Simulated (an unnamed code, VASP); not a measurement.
Two plane-wave programs on AlAs

The input INCAR:

```
SYSTEM = AlAs
ALGO = Normal ; EDIFF = 1E-6
ENCUT = 500 ; GGA_COMPAT = .False.
ISIF = 2 ; ISMEAR = 0
LASPH = .True. ; LCHARG = .False.
LREAL = .False. ; LWAVE = .False.
NBANDS = 11 ; NELM = 120
PREC = Accurate ; SIGMA = 0.05
```

KPOINTS

```
k-points
0
Gamma
  8 8 8
  0 0 0
```

POSCAR

```
AlAs
1.0
    0.0000000000      2.7910768855      2.7910768855
    2.7910768855      0.0000000000      2.7910768855
    2.7910768855      2.7910768855      0.0000000000
Al As
1 1
Direct
    0.0049210558     -0.0049210558     -0.0049210558
    0.7482277786      0.7517722214      0.7517722214
```

Input for the unnamed code:

```yaml
crystal:
  lattice:
    - [0.0, 2.7910768855, 2.7910768855]
    - [2.7910768855, 0.0, 2.7910768855]
    - [2.7910768855, 2.7910768855, 0.0]
  atoms:
    - { symbol: Al, position: [0.0049210558, -0.0049210558, -0.0049210558] }
    - { symbol: As, position: [0.7482277786, 0.7517722214, 0.7517722214] }
basis:
  ecutwfc: 420
kpoints:
  mp_grid: { grid: [8, 8, 8] }
hamiltonian:
  xc: lda
  pseudopotentials: { kind: paw, paw: { folder: soft_1 } }
scf:
  occupations: { method: gaussian, width: 0.05 }
output:
  forces: true
  stress: true
  eigenvalues: true
```

Change from the starting cell: mode 4 frozen in at -0.028 Å, equal normal strain along x, y and z -0.0083.

Alike in both runs: task single point; functional LDA; k mesh 8 × 8 × 8; occupations gaussian, width 0.05 eV; no spin polarisation.

```csv
,VASP,unnamed code
version,VASP 6.6.1,unnamed code
potentials or method,"VASP PAW LDA potentials, release 64 (Al, As), cutoff 500 eV","scalar-relativistic, plane waves, PAW"
valence electrons in the cell,8,18
```

```csv
,VASP,unnamed code,unnamed code less VASP
gap on the k mesh at the Fermi level (eV),1.16,1.17,+0.016
least direct gap on the mesh (eV),2.12,2.08,-0.035
pressure (GPa),2.4,2.0,-0.40
"traceless stress, the component that is largest in VASP (GPa)",1.28,1.24,-0.037
rms of the force components (eV/Å),0.217,0.214,-0.0031
```

LDA's correlation is that of Perdew and Zunger in VASP and of Perdew and Wang (1992) in the unnamed code. Atom by atom the forces differ by 0.003 eV/Å (rms over components). VASP's potentials hold 8 valence electrons a cell and the unnamed code's 18, so a difference there can come from the potentials and not from the codes.

How long it took:

- unnamed code: 11 s of wall time on 1 thread of an Arm Neoverse N1, started by `dft run input.yaml --threads 1 --pin off --max-ram 2048MiB --backend cpu --events-out ev --progress --plain --runs-dir out`.

Each run was timed once on a host shared with other jobs, which can slow it. A run may also have computed things that aren't shown. The unnamed code was a development build.
